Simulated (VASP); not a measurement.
A run of VASP 6.6.1:

File INCAR:

```
PREC = Accurate
ENCUT = 520
EDIFF = 1E-6
ISMEAR = 0
SIGMA = 0.05
LREAL = False
LASPH = True
NELM = 120
ALGO = Normal
ISIF = 2
LWAVE = False
LCHARG = True
GGA = PE
LELF = True
LVHAR = True
NELECT = 56.0
NBANDS = 40
GGA_COMPAT = False
```

Contents of KPOINTS:

```
regular mesh
0
Gamma
  6 6 6
```

Contents of POSCAR:

```
Mg4HO8
1.0
   -3.2061686422     -1.8510823286      3.4867686335
    3.2061686422     -1.8510823286      3.4867686335
    0.0000000000      3.7021646573      3.4867686335
Mg O H
4 8 1
Direct
    0.5000000000      0.5000000000      0.0000000000
    0.0000000000      0.0000000000      0.0000000000
    0.0000000000      0.5000000000      0.5000000000
    0.5000000000      0.0000000000      0.5000000000
    0.4288833844      0.4288833844      0.4288833844
    0.9288833844      0.9288833844      0.4288833844
    0.9288833844      0.4288833844      0.9288833844
    0.4288833844      0.9288833844      0.9288833844
    0.5711166156      0.5711166156      0.5711166156
    0.0711166156      0.0711166156      0.5711166156
    0.0711166156      0.5711166156      0.0711166156
    0.5711166156      0.0711166156      0.0711166156
    0.6250094114      0.6250094114      0.2500094114
```

Potentials or basis: VASP PAW PBE potentials, release 64 (Mg, O, H).

Launch:

```console
$ cat potpaw_PBE.64/Mg/POTCAR potpaw_PBE.64/O/POTCAR potpaw_PBE.64/H/POTCAR > POTCAR
$ mpirun -np 1 vasp_std > vasp.out
```

Hardware: 1 thread of Oxide Virtual Turin-like Processor (shared host).

Question: How long does it take, and how much memory?

Answer: Wall time 8.2 min on 1 thread of Oxide Virtual Turin-like Processor, on a shared host, peak memory 0.38 GiB. Counts: scf iterations 16, k points 68.
